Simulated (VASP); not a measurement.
# AlNi3 in VASP: a series of runs, part 2 of 2

VASP 6.6.1. The steps go on from the part before.

### 3 Single point, PBE

File INCAR:

```
SYSTEM = AlNi3
ALGO = Fast
EDIFF = 1E-7
ENCUT = 520
GGA = PE
ISIF = 2
ISMEAR = 0
LASPH = .TRUE.
LCHARG = .FALSE.
LREAL = .FALSE.
LWAVE = .FALSE.
NBANDS = 43
NELM = 60
PREC = Accurate
SIGMA = 0.2
```

File KPOINTS:

```
k-points
0
G
  6 6 4
  0 0 0
```

File POSCAR:

```
AlNi3
1.0
    3.2973396087     -2.5350802739     -0.4513293049
    0.0008892281      5.5395584459     -1.7484484622
    0.0007011431     -0.9430333417      5.2963909043
Al Ni
2 6
Direct
    0.0000012252     -0.0000019030      0.2499973308
    0.0000001481     -0.0000028481      0.7499973655
    0.4999954249      0.4999995758      0.2499996739
    0.4999956777      0.4999973557      0.7499989263
   -0.0000006133      0.5000017596      0.5000020440
    0.9999989569      0.5000022061      1.0000024281
    0.5000040881      0.0000017416      0.0000011468
    0.5000050922      0.0000021125      0.5000010846
```

Potentials or basis: VASP PAW PBE potentials, release 64 (Al, Ni).

Launch:

```sh
$ cat potpaw_PBE.64/Al/POTCAR potpaw_PBE.64/Ni/POTCAR > POTCAR
$ mpirun -np 1 vasp_std > vasp.out
```

OUTCAR:

```text
SYSTEM = AlNi3
   EDIFF = 1E-7
   ENCUT = 520
   GGA = PE
   ISIF = 2
   ISMEAR = 0
   LASPH = .TRUE.
   LREAL = .FALSE.
   NELM = 60
   PREC = Accurate

 ion  position               nearest neighbor table
   1  0.000  1.000  0.250-   4 2.49   4 2.49   7 2.49   8 2.49   7 2.49   8 2.49   3 2.49   3 2.49
                             6 2.57   5 2.57   2 2.69   2 2.69
   2  0.000  1.000  0.750-   3 2.49   3 2.49   8 2.49   7 2.49   8 2.49   7 2.49   4 2.49   4 2.49
                             5 2.57   6 2.57   1 2.69   1 2.69
   3  0.500  0.500  0.250-   2 2.49   2 2.49   5 2.49   6 2.49   6 2.49   5 2.49   1 2.49   1 2.49
                             8 2.57   7 2.57   4 2.69   4 2.69
   4  0.500  0.500  0.750-   1 2.49   1 2.49   5 2.49   6 2.49   5 2.49   6 2.49   2 2.49   2 2.49
                             8 2.57   7 2.57   3 2.69   3 2.69
   5  1.000  0.500  0.500-   7 2.49   7 2.49   3 2.49   4 2.49   4 2.49   3 2.49   8 2.49   8 2.49
                             2 2.57   1 2.57   6 2.69   6 2.69
   6  1.000  0.500  0.000-   8 2.49   8 2.49   3 2.49   4 2.49   3 2.49   4 2.49   7 2.49   7 2.49
                             1 2.57   2 2.57   5 2.69   5 2.69
   7  0.500  0.000  0.000-   5 2.49   5 2.49   1 2.49   2 2.49   1 2.49   2 2.49   6 2.49   6 2.49
                             4 2.57   3 2.57   8 2.69   8 2.69
   8  0.500  0.000  0.500-   6 2.49   6 2.49   2 2.49   1 2.49   2 2.49   1 2.49   5 2.49   5 2.49
                             3 2.57   4 2.57   7 2.69   7 2.69
[... 11 lines left out ...]
 A1 = (   3.2989299799,   2.0614448303,   3.0966131372)
 A2 = (   0.0007011431,  -0.9430333417,   5.2963909043)
 A3 = (   3.2973396087,  -2.5350802739,  -0.4513293049)

Analysis of symmetry for initial positions (statically):
=====================================================================
 Subroutine PRICEL returns following result:

  LATTYP: Found a triclinic cell.
 ALAT       =     4.9720728805
 B/A-ratio  =     0.5409907417
 C/A-ratio  =     0.8414261677
 COS(alpha) =     0.0001137754
 COS(beta)  =     0.2045144837
 COS(gamma) =     0.5405661144

  Lattice vectors:

 A1 = (   3.2989299799,   2.0614447649,   3.0966135048)
 A2 = (   0.0003505716,  -0.4715167036,   2.6481956359)
 A3 = (   3.2973396087,  -2.5350802739,  -0.4513293049)

[... 172 lines left out ...]
   LRPA    =     F    only Hartree local field effects (RPA)
 non-spin polarized calculation
 RMM-DIIS sequential band-by-band and
 Gauss-broadening in eV      SIGMA  =   0.20
  energy-cutoff  :      520.00
  volume of cell :       91.32
 maximum number of plane-waves:      2491
   NGX = 15   NGY = 21   NGZ = 21

 number of electron      65.9999984 magnetization

 Free energy of the ion-electron system (eV)
  ---------------------------------------------------
  ext. energy  EPLUGINS =         0.00000000
  ---------------------------------------------------
  free energy    TOTEN  =       -43.31214253 eV

  energy without entropy =      -43.16131124  energy(sigma->0) =      -43.23672689

 E-fermi :   9.4896     XC(G=0): -12.6197

 val. band max:        9.4823539143   @ k =   0.1667   0.5000   0.2500
 cond. band min:       9.4925039635   @ k =   0.1667   0.5000  -0.0000
 fundamental gap:      0.0101500492
 Fermi energy:         9.4895833458

 k-point     1 :       0.0000    0.0000    0.0000
  band No.  band energies     occupation
      1      -0.6299      2.00000
      2       4.7285      2.00000
      3       4.8972      2.00000
      4       4.9357      2.00000
      5       5.4323      2.00000
      6       5.6448      2.00000
[... 1093 lines left out ...]
     42      17.1296      0.00000
     43      17.3494      0.00000

 [... further k-points ...]

------------------------ aborting loop because EDIFF is reached ----------------------------------------

  FORCE on cell =-STRESS in cart. coord.  units (eV):
  Direction    XX          YY          ZZ          XY          YZ          ZX
  --------------------------------------------------------------------------------------
  -------------------------------------------------------------------------------------
  Total       -0.0692047      0.0481487      0.0844736      0.0015540     -0.0105319      0.0007381
  in kB       -1.2141301      0.8447227      1.4820081      0.0272633     -0.1847728      0.0129490
  external PRESSURE =       0.3708669 kB  Pullay stress =       0.0000000 kB

 VOLUME and BASIS-vectors are now :
 -----------------------------------------------------------------------------
  energy-cutoff  :      520.00
  volume of cell :       91.32
      direct lattice vectors                 reciprocal lattice vectors
     3.297339609 -2.535080274 -0.451329305     0.303217748 -0.000064996 -0.000051713
     0.000889228  5.539558446 -1.748448462     0.151685348  0.191236309  0.034029940
     0.000701143 -0.943033342  5.296390904     0.075913027  0.063125533  0.200037398

 POSITION                                       TOTAL-FORCE (eV/Angst)
 -----------------------------------------------------------------------------------
      0.00107      5.30379     -0.42436         0.000005      0.000031      0.000055
      0.00142      4.83227      2.22384         0.000005      0.000031      0.000055
      1.64927      1.26649      0.22421         0.000002     -0.000018     -0.000010
      1.64963      0.79496      2.87241         0.000002     -0.000018     -0.000010
      3.29813     -0.23681      1.32265         0.000009     -0.000029     -0.000037
      3.29778      0.23471     -1.32554         0.000009     -0.000029     -0.000037
      1.64868     -1.26754     -0.22566        -0.000015      0.000016     -0.000008
      1.64904     -1.73906      2.42253        -0.000015      0.000016     -0.000008
 -----------------------------------------------------------------------------------
    total drift:                               -0.000001      0.000001      0.000000

  FREE ENERGIE OF THE ION-ELECTRON SYSTEM (eV)
  ---------------------------------------------------
  free  energy   TOTEN  =       -43.3121425335 eV

  energy  without entropy=      -43.1613112430  energy(sigma->0) =      -43.23672689
```

Wall time 5.6 min (1 thread of Intel Xeon Platinum 8488C (Sapphire Rapids), shared host); peak memory 0.38 GiB.

Results:

* Free energy: -43.3121 eV
* Pressure: 0.0 GPa
* Band gap on the k mesh: zero (bands 33 and 34 overlap by 0.74 eV)

Levels at points of the mesh, in eV from the Fermi level:
```
           k point  band 30  band 31  band 32  band 33  band 34  band 35  band 36  band 37
(0.00, 0.00, 0.00)    -0.29    -0.19    -0.16    -0.06     0.09     0.69     0.92     1.45
(0.50, 0.00, 0.00)    -0.89    -0.74    -0.32    -0.29    -0.16     0.69     0.69     0.92
(0.00, 0.50, 0.00)    -0.70    -0.25     0.00     0.03     0.30     1.20     1.76     4.03
(0.50, 0.50, 0.00)    -0.28    -0.24    -0.14    -0.11     0.03     0.13     0.85     1.20
(0.00, 0.00, 0.50)    -0.69    -0.60    -0.60     0.46     0.46     1.95     1.95     3.26
(0.50, 0.00, 0.50)    -0.74    -0.39    -0.39    -0.28    -0.28     0.51     0.51     2.58
(0.00, 0.50, 0.50)    -0.69    -0.60    -0.60     0.46     0.46     1.95     1.95     3.26
(0.50, 0.50, 0.50)    -0.74    -0.39    -0.39    -0.28    -0.28     0.51     0.51     2.58
```

Spin polarisation is off, so any magnetic state and its effect on volume and gap are missing.

### 4 Single point, PBE

File INCAR:

```
SYSTEM = AlNi3
  PREC = Accurate
  ENCUT = 600
  EDIFF = 1E-6
  ISMEAR = 0
  SIGMA = 0.1
  LREAL = .False.
  LASPH = .True.
  NELM = 120
  ALGO = Normal
  ISIF = 2
  LWAVE = .False.
  LCHARG = .True.
  GGA = PE
  LELF = .True.
  LVHAR = .True.
  NBANDS = 24
  GGA_COMPAT = .False.
```

File KPOINTS:

```
regular mesh
0
Gamma
  4 4 6
  0 0 0
```

File POSCAR:

```
AlNi3
1.0
    2.5736449647     -3.2979600000      0.0000000000
    2.5736449647      3.2979600000      0.0000000000
    0.0000000000      0.0000000000      2.6898452087
Al Ni
1 3
Direct
    0.0000000000      0.0000000000      0.5000000000
    0.0000000000      0.5000000000      0.0000000000
    0.5000000000      0.5000000000      0.5000000000
    0.5000000000      0.0000000000      0.0000000000
```

Potentials or basis: VASP PAW PBE potentials, release 64 (Al, Ni).

Launch:

```sh
$ cat potpaw_PBE.64/Al/POTCAR potpaw_PBE.64/Ni/POTCAR > POTCAR
$ mpirun -np 1 vasp_std > vasp.out
```

OUTCAR:

```text
SYSTEM = AlNi3
   PREC = Accurate
   ENCUT = 600
   EDIFF = 1E-6
   ISMEAR = 0
   LREAL = .False.
   LASPH = .True.
   NELM = 120
   ISIF = 2
   GGA = PE

 ion  position               nearest neighbor table
   1  0.000  0.000  0.500-   2 2.49   4 2.49   2 2.49   4 2.49   2 2.49   2 2.49   4 2.49   4 2.49
                             3 2.57   3 2.57
   2  0.000  0.500  0.000-   1 2.49   3 2.49   1 2.49   3 2.49   1 2.49   1 2.49   3 2.49   3 2.49
                             4 2.57   4 2.57
   3  0.500  0.500  0.500-   2 2.49   4 2.49   2 2.49   4 2.49   4 2.49   4 2.49   2 2.49   2 2.49
                             1 2.57   1 2.57
   4  0.500  0.000  0.000-   1 2.49   3 2.49   1 2.49   3 2.49   3 2.49   3 2.49   1 2.49   1 2.49
                             2 2.57   2 2.57

  LATTYP: Found a base centered orthorhombic cell.
 ALAT       =     5.1472899294
 B/A-ratio  =     1.2814354914
 C/A-ratio  =     0.5225750338

  Lattice vectors:

 A1 = (   2.5736449647,  -3.2979600000,   0.0000000000)
 A2 = (   2.5736449647,   3.2979600000,   0.0000000000)
 A3 = (   0.0000000000,   0.0000000000,   2.6898452087)

Analysis of symmetry for initial positions (statically):
[... 177 lines left out ...]

 E-fermi :   9.4875     XC(G=0): -12.6189

 val. band max:        9.4833160745   @ k =   0.0000   0.0000   0.5000
 cond. band min:       9.5131790397   @ k =   0.2500   0.0000   0.5000
 fundamental gap:      0.0298629652
 Fermi energy:         9.4875214386

 k-point     1 :       0.0000    0.0000    0.0000
  band No.  band energies     occupation
      1      -0.6316      2.00000
      2       4.8959      2.00000
      3       5.6631      2.00000
      4       5.7569      2.00000
      5       6.2524      2.00000
      6       7.2302      2.00000
[... 637 lines left out ...]
     23      17.3007      0.00000
     24      19.4048      0.00000

 [... further k-points ...]

------------------------ aborting loop because EDIFF is reached ----------------------------------------

  FORCE on cell =-STRESS in cart. coord.  units (eV):
  Direction    XX          YY          ZZ          XY          YZ          ZX
  --------------------------------------------------------------------------------------
  -------------------------------------------------------------------------------------
  Total        0.0653071     -0.1344490      0.3182274      0.0000000      0.0000000      0.0000000
  in kB        2.2915006     -4.7175534     11.1659796      0.0000000      0.0000000      0.0000000
  external PRESSURE =       2.9133089 kB  Pullay stress =       0.0000000 kB

 VOLUME and BASIS-vectors are now :
 -----------------------------------------------------------------------------
  energy-cutoff  :      600.00
  volume of cell :       45.66
      direct lattice vectors                 reciprocal lattice vectors
     2.573644965 -3.297960000  0.000000000     0.194276991 -0.151608873  0.000000000
     2.573644965  3.297960000  0.000000000     0.194276991  0.151608873  0.000000000
     0.000000000  0.000000000  2.689845209     0.000000000  0.000000000  0.371768605

 POSITION                                       TOTAL-FORCE (eV/Angst)
 -----------------------------------------------------------------------------------
      0.00000      0.00000      1.34492        -0.000000      0.000000      0.000000
      1.28682      1.64898      0.00000        -0.000000      0.000000      0.000000
      2.57364      0.00000      1.34492         0.000000      0.000000      0.000000
      1.28682     -1.64898      0.00000        -0.000000     -0.000000      0.000000
 -----------------------------------------------------------------------------------
    total drift:                                0.000000      0.000000     -0.000000

  FREE ENERGIE OF THE ION-ELECTRON SYSTEM (eV)
  ---------------------------------------------------
  free  energy   TOTEN  =       -21.5978793010 eV

  energy  without entropy=      -21.5751102760  energy(sigma->0) =      -21.58649479
```

Run time: 67 s. Hardware: 1 thread of Intel Xeon 8481C, shared host; peak memory 0.19 GiB.

Results:

```yaml
Free_energy: -21.5979 eV
Pressure: 0.3 GPa
Band_gap_on_the_k_mesh: zero (an odd number of electrons rules out a gap without spin polarisation)
```

Caveat: the k points lie up to 0.39 Å⁻¹ apart, too coarse for converged energies and pressures of a metal.

### 5 The runs side by side

```csv
spin,cell,k mesh,cutoff (eV),smearing,gap on the mesh (eV),pressure (GPa)
"collinear, ferromagnetic start","a = 4.183, b = 4.183, c = 2.690 Å, angles 90.0, 90.0, 104.1°, 4 atoms, atomic positions A",4 × 4 × 6,520,gaussian 0.1 eV,none,0.2
off,"a = 4.184, b = 5.809, c = 5.380 Å, angles 117.6, 90.0, 123.0°, 8 atoms, atomic positions B",6 × 6 × 4,520,gaussian 0.2 eV,none,0.0
off,"a = 4.183, b = 4.183, c = 2.690 Å, angles 90.0, 90.0, 104.1°, 4 atoms, atomic positions A",4 × 4 × 6,600,gaussian 0.1 eV,none,0.3
```

Alike in all rows: task single point; level PBE; potentials or basis VASP PAW PBE potentials, release 64 (Al, Ni).

Caveats: some runs use coarse meshes.

Absolute energies hang on the potentials; compare differences alone.

The gap in the log of VASP goes by the Fermi energy; the results here count the filled bands.